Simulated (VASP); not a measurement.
Here is a VASP 6.6.1 calculation.

The input INCAR:

```
SYSTEM = ScRu3
PREC = Accurate
ENCUT = 520
EDIFF = 1E-6
ISMEAR = -1
SIGMA = 0.1
LREAL = .False.
LASPH = .True.
NELM = 80
ALGO = Normal
ISIF = 2
LWAVE = .False.
LCHARG = .False.
GGA = PE
IVDW = 12
NBANDS = 34
```

Contents of KPOINTS:

```
Automatic mesh
0
Gamma
  6 6 6
  0 0 0
```

The input POSCAR:

```
ScRu3
1.0
    3.8860816759      0.0000000000      0.0000000000
    0.0000000000      3.8860816759      0.0000000000
    0.0000000000      0.0000000000      3.8860816759
Sc Ru
1 3
Direct
    0.0000000000      0.0000000000      0.0000000000
    0.0000000000      0.5000000000      0.5000000000
    0.5000000000      0.0000000000      0.5000000000
    0.5000000000      0.5000000000      0.0000000000
```

Potentials or basis: VASP PAW PBE potentials, release 64 (Sc_sv, Ru_pv).

Command:

```sh
$ cat potpaw_PBE.64/Sc_sv/POTCAR potpaw_PBE.64/Ru_pv/POTCAR > POTCAR
$ mpirun -np 1 vasp_std > vasp.out
```

Question: Predict the band gap on the k mesh.

Answer: Zero (an odd number of electrons rules out a gap without spin polarisation).

Question: Estimate the pressure.

Answer: 0.3 GPa.

Question: Estimate the dispersion energy per atom.

Answer: -0.593 eV.

Run time: the PBE+D3(BJ) single point behind this (4 atoms in its input) took 22 s (wall time) on one MPI rank of AMD EPYC 9R45 (Zen 5). The host was shared with other jobs.
